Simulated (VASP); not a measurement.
# AlN (Imm2) in VASP: single point with HSE06

Aim: the single point of AlN with HSE06.

All numbers are computed with VASP 6.6.1; they aren't measurements. Logs are shortened: lines on timing, memory, paths and dates and some standing lists are left out, and cuts for length are marked.

**1. The cell of the first run**

The structure is orthorhombic, space group Imm2 (No. 44). The conventional cell has a = 3.085 Å, b = 3.095 Å, c = 4.370 Å, α = 90.00°, β = 90.00°, γ = 90.00°. Within 2.5 Å of Al (site symmetry mm2) lie 4 N at 1.89 Å. Within 2.5 Å of N (site symmetry mm2) lie 4 Al at 1.89 Å.

**2. Single point, HSE06 (shear xy strain -0.3%)**

POSCAR

```
AlN
1.0
   -0.0033865585      2.1848764208      2.1848764208
    2.1848764208     -0.0033865585      2.1848764208
    2.1814898624      2.1814898624      0.0000000000
Al N
1 1
Direct
   -0.0002031908     -0.0002031908      0.0002031908
    0.2502031908      0.2502031908      0.2497968092
```

INCAR.step1

```
SYSTEM = AlN
PREC = Accurate ; ENCUT = 520
EDIFF = 1E-5 ; ISMEAR = 0
SIGMA = 0.01 ; LREAL = .FALSE.
LASPH = .TRUE. ; NELM = 100
ALGO = Normal ; ISIF = 2
LWAVE = .TRUE. ; LCHARG = .FALSE.
NBANDS = 11 ; GGA = PE
```

INCAR.step2

```
SYSTEM = AlN
PREC = Accurate ; ENCUT = 520
EDIFF = 1E-6 ; ISMEAR = 0
SIGMA = 0.01 ; LREAL = .FALSE.
LASPH = .TRUE. ; NELM = 100
ALGO = Normal ; ISIF = 2
LWAVE = .FALSE. ; LCHARG = .FALSE.
GGA = PE ; LHFCALC = .TRUE.
HFSCREEN = 0.2079 ; PRECFOCK = Normal
NBANDS = 11 ; ISTART = 1
```

KPOINTS

```
Automatic mesh
0
G
  8 8 8
  0 0 0
```

Potentials or basis: VASP PAW PBE potentials, release 64 (Al, N).

The run is started by

```sh
> cat potpaw_PBE.64/Al/POTCAR potpaw_PBE.64/N/POTCAR > POTCAR
> cp INCAR.step1 INCAR
> mpirun -np 1 vasp_std > vasp.out
> cp INCAR.step2 INCAR
> mpirun -np 1 vasp_std > vasp.out
```

OUTCAR:

```text
SYSTEM = AlN
   PREC = Accurate
   ENCUT = 520
   EDIFF = 1E-6
   ISMEAR = 0
   LREAL = .FALSE.
   LASPH = .TRUE.
   NELM = 100
   ISIF = 2
   GGA = PE
   LHFCALC = .TRUE.
   HFSCREEN = 0.2079
   PRECFOCK = Normal
   ISTART = 1

 ion  position               nearest neighbor table
   1  1.000  1.000  0.000-   2 1.89   2 1.89   2 1.89   2 1.89
   2  0.250  0.250  0.250-   1 1.89   1 1.89   1 1.89   1 1.89

  LATTYP: Found a body centered orthorhombic cell.
 ALAT       =     3.0850925496
 B/A-ratio  =     1.0031048125
 C/A-ratio  =     1.4164089963

  Lattice vectors:

 A1 = (   0.0033865585,  -2.1848764208,  -2.1848764208)
 A2 = (  -0.0033865584,   2.1848764209,  -2.1848764208)
 A3 = (   2.1848764208,  -0.0033865585,   2.1848764208)

Analysis of symmetry for initial positions (statically):
=====================================================================
 Subroutine PRICEL returns:
 Original cell was already a primitive cell.

 Routine SETGRP: Setting up the symmetry group for a
 body centered orthorhombic supercell.

 Subroutine GETGRP returns: Found  4 space group operations
 (whereof  4 operations were pure point group operations)
 out of a pool of  8 trial point group operations.

The static configuration has the point symmetry C_2v.

Analysis of symmetry for dynamics (positions and initial velocities):
=====================================================================
 Subroutine PRICEL returns:
 Original cell was already a primitive cell.

 Routine SETGRP: Setting up the symmetry group for a
 body centered orthorhombic supercell.

 Subroutine GETGRP returns: Found  4 space group operations
 (whereof  4 operations were pure point group operations)
 out of a pool of  8 trial point group operations.

The dynamic configuration has the point symmetry C_2v.

 Subroutine INISYM returns: Found  4 space group operations
 (whereof  4 operations are pure point group operations),
 and found     1 'primitive' translations

----------------------------------------------------------------------------------------

                                     Primitive cell

  volume of cell :      20.8598

  direct lattice vectors                    reciprocal lattice vectors
    -0.003386559  2.184876421  2.184876421    -0.228491733  0.228491733  0.228845895
     2.184876421 -0.003386559  2.184876421     0.228491733 -0.228491733  0.228845895
     2.181489862  2.181489862  0.000000000     0.229201157  0.229201157 -0.228845895

  length of vectors
     3.089883722  3.089883722  3.085092550     0.395963872  0.395963872  0.396783044

  position of ions in fractional coordinates (direct lattice)
     0.999796809  0.999796809  0.000203191
     0.250203191  0.250203191  0.249796809

  ion indices of the primitive-cell ions
   primitive index   ion index
                 1           1
                 2           2

----------------------------------------------------------------------------------------

 KPOINTS: Automatic mesh

Automatic generation of k-mesh.
 Grid dimensions read from file:
 generate k-points for:    8    8    8

 Generating k-lattice:

  Cartesian coordinates                     Fractional coordinates (reciprocal lattice)
    -0.028561467  0.028561467  0.028605737     0.125000000 -0.000000000  0.000000000
     0.028561467 -0.028561467  0.028605737    -0.000000000  0.125000000  0.000000000
     0.028650145  0.028650145 -0.028605737     0.000000000  0.000000000  0.125000000

  Length of vectors
     0.049495484  0.049495484  0.049597881

  Shift w.r.t. Gamma in fractional coordinates (k-lattice)
     0.000000000  0.000000000  0.000000000

 Subroutine IBZKPT returns following result:
 ===========================================

 Found     95 irreducible k-points:

 Following reciprocal coordinates:
            Coordinates               Weight
  0.000000  0.000000  0.000000      1.000000
  0.125000  0.000000  0.000000      4.000000
  0.250000  0.000000  0.000000      4.000000
  0.375000  0.000000  0.000000      4.000000
  0.500000  0.000000  0.000000      2.000000
  0.125000  0.125000  0.000000      2.000000
[... 16 lines left out ...]
  0.125000 -0.000000  0.125000      4.000000
  0.250000  0.000000  0.125000      8.000000
 [... further k-points ...]
   k-points           NKPTS =     95   k-points in BZ     NKDIM =    512   number of bands    NBANDS=     11
   number of dos      NEDOS =    301   number of ions     NIONS =      2
   total plane-waves  NPLWV =  13824
   dimension x,y,z NGX =    24 NGY =   24 NGZ =   24
   dimension x,y,z NGXF=    48 NGYF=   48 NGZF=   48
   ions per type =               1   1
   NGX,Y,Z   is equivalent  to a cutoff of  12.91, 12.91, 12.93 a.u.
   NGXF,Y,Z  is equivalent  to a cutoff of  25.83, 25.83, 25.87 a.u.
 SYSTEM =  AlN
   PREC   = accura    normal or accurate (medium, high low for compatibility)
   ISTART =      1    job   : 0-new  1-cont  2-samecut
   ICHARG =      0    charge: 1-file 2-atom 10-const
   ISPIN  =      1    spin polarized calculation?
   LNONCOLLINEAR =      F non collinear calculations
   LSORBIT =      F    spin-orbit coupling
   LASPH  =      T    aspherical Exc in radial PAW
   ENCUT  =  520.0 eV  38.22 Ry    6.18 a.u.   5.75  5.75  5.74*2*pi/ulx,y,z
   NELM   =    100;   NELMIN=  2; NELMDL=  0     # of ELM steps
   EDIFF  = 0.1E-05   stopping-criterion for ELM
   LREAL  =      F    real-space projection
   EDIFFG = 0.1E-04   stopping-criterion for IOM
   NSW    =      0    number of steps for IOM
   IBRION =     -1    ionic relax: 0-MD 1-quasi-New 2-CG
   NFREE  =      0    steps in history (QN), initial steepest desc. (CG)
   ISIF   =      2    stress and relaxation
   ISYM   =      3    0-nonsym 1-usesym 2-fastsym
   POTIM  = 0.5000    time-step for ionic-motion
   TEBEG  =    0.0;   TEEND  =   0.0 temperature during run
   PSTRESS=    0.0 pullay stress
   NELECT =       8.0000    total number of electrons
   NUPDOWN=      -1.0000    fix difference up-down
   EMIN   =  10.00;   EMAX   =-10.00  energy-range for DOS
   EFERMI =   0.00;   METHOD = LEGACY
   ISMEAR =     0;   SIGMA  =   0.01  broadening in eV -4-tet -1-fermi 0-gaus
   EFERMI_NEDOS =   21; number of points for ismear=-14 and -15
   IALGO  =     38    algorithm
   IMIX   =      1    mixing-type and parameters
     AMIX     =   0.40;   BMIX     =  1.00
     AMIX_MAG =   1.60;   BMIX_MAG =  1.00
  volume/ion in A,a.u.               =      10.43        70.38
  Fermi-wavevector in a.u.,A,eV,Ry     =   1.189419  2.247676 19.248409  1.414718
  Thomas-Fermi vector in A             =   2.325527
   LORBIT       =      0    0 simple, 1 ext, 2 COOP (PROOUT), +10 PAW based schemes
   GGA     = PE    functional components
   LHFCALC =     T    Hartree Fock is set to
   PRECFOCK=normal    Normal, Fast or Accurate (Low or Medium for compatibility)
   ENCUT4O =  -1.0   cutoff for four orbital integrals eV
   NKREDX  =     1    reduce k-point grid by
   NKREDY  =     1    reduce k-point grid by
   NKREDZ  =     1    reduce k-point grid by
   AEXX    =    0.2500 exact exchange contribution
   HFSCREEN=    0.2079 screening length (either q_TF or 0.3 A-1)
   HFSCREENC=   0.2079 screening length for correlation (either q_TF or 0.3 A-1)
   ENCUTFOCK=  -1.0 apply spherical cutoff to Coloumb kernel
   IVDW    =     0    specifies the selected vdW correction
   LEPSILON=     F    determine dielectric tensor
   LRPA    =     F    only Hartree local field effects (RPA)
 non-spin polarized calculation
 Gauss-broadening in eV      SIGMA  =   0.01
  energy-cutoff  :      520.00
  volume of cell :       20.86
 maximum number of plane-waves:       576
  NGX = 18; NGY = 18; NGZ = 18

 number of electron       8.0000000 magnetization

 Free energy of the ion-electron system (eV)
  ---------------------------------------------------
  ext. energy  EPLUGINS =         0.00000000
  ---------------------------------------------------
  free energy    TOTEN  =       -17.39601556 eV

  energy without entropy =      -17.39601556  energy(sigma->0) =      -17.39601556

 E-fermi :   5.2131     XC(G=0):  -9.0100

 val. band max:        5.0467769966   @ k =   0.0000   0.0000   0.0000
 cond. band min:       9.5861497294   @ k =   0.5000   0.5000   0.0000
 fundamental gap:      4.5393727328
 Fermi energy:         5.2131279670

 k-point     1 :       0.0000    0.0000    0.0000
  band No.  band energies     occupation
      1     -11.4359      2.00000
      2       5.0213      2.00000
      3       5.0340      2.00000
      4       5.0468      2.00000
      5      10.5721      0.00000
      6      19.2188      0.00000
      7      19.2615      0.00000
      8      19.3037      0.00000
      9      24.6191      0.00000
     10      24.6196      0.00000
     11      25.9999      0.00000

 k-point     2 :       0.1250    0.0000    0.0000
  band No.  band energies     occupation
      1     -11.1934      2.00000
      2       3.7858      2.00000
      3       4.9437      2.00000
      4       4.9596      2.00000
      5      11.5501      0.00000
      6      18.6690      0.00000
      7      19.4446      0.00000
      8      19.4950      0.00000
      9      22.9731      0.00000
     10      22.9949      0.00000
     11      24.8586      0.00000

 k-point     3 :       0.2500    0.0000    0.0000
  band No.  band energies     occupation
      1     -10.5292      2.00000
      2       1.5167      2.00000
      3       4.7494      2.00000
      4       4.7625      2.00000
      5      12.9689      0.00000
      6      17.6915      0.00000
      7      19.0311      0.00000
      8      19.0632      0.00000
      9      23.1082      0.00000
     10      23.1600      0.00000
     11      24.0398      0.00000
[... 267 lines left out ...]
 k-point    23 :       0.1250   -0.0000    0.1250
  band No.  band energies     occupation
      1     -11.1122      2.00000
      2       3.8582      2.00000
      3       4.6918      2.00000
      4       4.6920      2.00000
      5      11.8157      0.00000
      6      18.3281      0.00000
      7      19.7479      0.00000
      8      19.7482      0.00000
      9      20.5418      0.00000
     10      25.1099      0.00000
     11      26.9999      0.00000

 k-point    24 :       0.2500    0.0000    0.1250
  band No.  band energies     occupation
      1     -10.5887      2.00000
      2       2.1839      2.00000
      3       4.3919      2.00000
      4       4.4951      2.00000
      5      12.8727      0.00000
      6      17.6263      0.00000
      7      18.4146      0.00000
      8      19.9051      0.00000
      9      21.0737      0.00000
     10      24.9790      0.00000
     11      26.2396      0.00000

 [... further k-points ...]

------------------------ aborting loop because EDIFF is reached ----------------------------------------

  FORCE on cell =-STRESS in cart. coord.  units (eV):
  Direction    XX          YY          ZZ          XY          YZ          ZX
  --------------------------------------------------------------------------------------
  -------------------------------------------------------------------------------------
  Total       -0.1047622     -0.1047622     -0.1050251      0.0791376      0.0000000      0.0000000
  in kB       -8.0464772     -8.0464772     -8.0666694      6.0783262      0.0000000      0.0000000
  external PRESSURE =      -8.0532079 kB  Pullay stress =       0.0000000 kB

 VOLUME and BASIS-vectors are now :
 -----------------------------------------------------------------------------
  energy-cutoff  :      520.00
  volume of cell :       20.86
      direct lattice vectors                 reciprocal lattice vectors
    -0.003386559  2.184876421  2.184876421    -0.228491733  0.228491733  0.228845895
     2.184876421 -0.003386559  2.184876421     0.228491733 -0.228491733  0.228845895
     2.181489862  2.181489862  0.000000000     0.229201157  0.229201157 -0.228845895

 POSITION                                       TOTAL-FORCE (eV/Angst)
 -----------------------------------------------------------------------------------
      2.18149      2.18149      4.36886         0.000000      0.000000     -0.000375
      1.09074      1.09074      1.09333        -0.000000     -0.000000      0.000375
 -----------------------------------------------------------------------------------
    total drift:                                0.000000      0.000000      0.000020

  FREE ENERGIE OF THE ION-ELECTRON SYSTEM (eV)
  ---------------------------------------------------
  free  energy   TOTEN  =       -17.3960155637 eV

  energy  without entropy=      -17.3960155637  energy(sigma->0) =      -17.39601556
```

Wall time 74 min (1 thread of Oxide Virtual Turin-like, shared host); peak memory 0.24 GiB.

What came out:

| Quantity | Value |
| --- | --- |
| Free energy | -17.3960 eV |
| Pressure | -0.8 GPa |
| Band gap on the k mesh | 4.54 eV (least direct gap 5.53 eV) |

Stress tensor (GPa, compression positive):
```
-0.80  0.61  0.00
 0.61 -0.80  0.00
 0.00  0.00 -0.81
```

Levels at points of the mesh, in eV from the valence-band top:
```csv
k point,band 1,band 2,band 3,band 4,band 5,band 6,band 7,band 8,band 9
"(0.00, 0.00, 0.00)",-16.48,-0.03,-0.01,0.00,5.53,14.17,14.21,14.26,19.57
"(0.50, 0.00, 0.00)",-14.31,-6.36,-0.54,-0.53,8.86,11.62,12.74,12.77,19.89
"(0.50, 0.50, 0.00)",-13.62,-5.34,-1.99,-1.94,4.54,10.06,16.07,17.78,17.81
"(0.00, 0.00, 0.50)",-14.30,-6.35,-0.56,-0.55,8.83,11.62,12.70,12.73,19.89
"(0.50, 0.00, 0.50)",-13.62,-5.34,-1.96,-1.96,4.54,10.06,16.07,17.79,17.80
```

Caveat: the cell differs from its parent crystal (shear xy strain -0.3%); the structure was generated, so it needn't be the stable form of AlN; the PAW data sets were made with another functional, which shifts forces and pressure a little. A k mesh can miss the band edges.
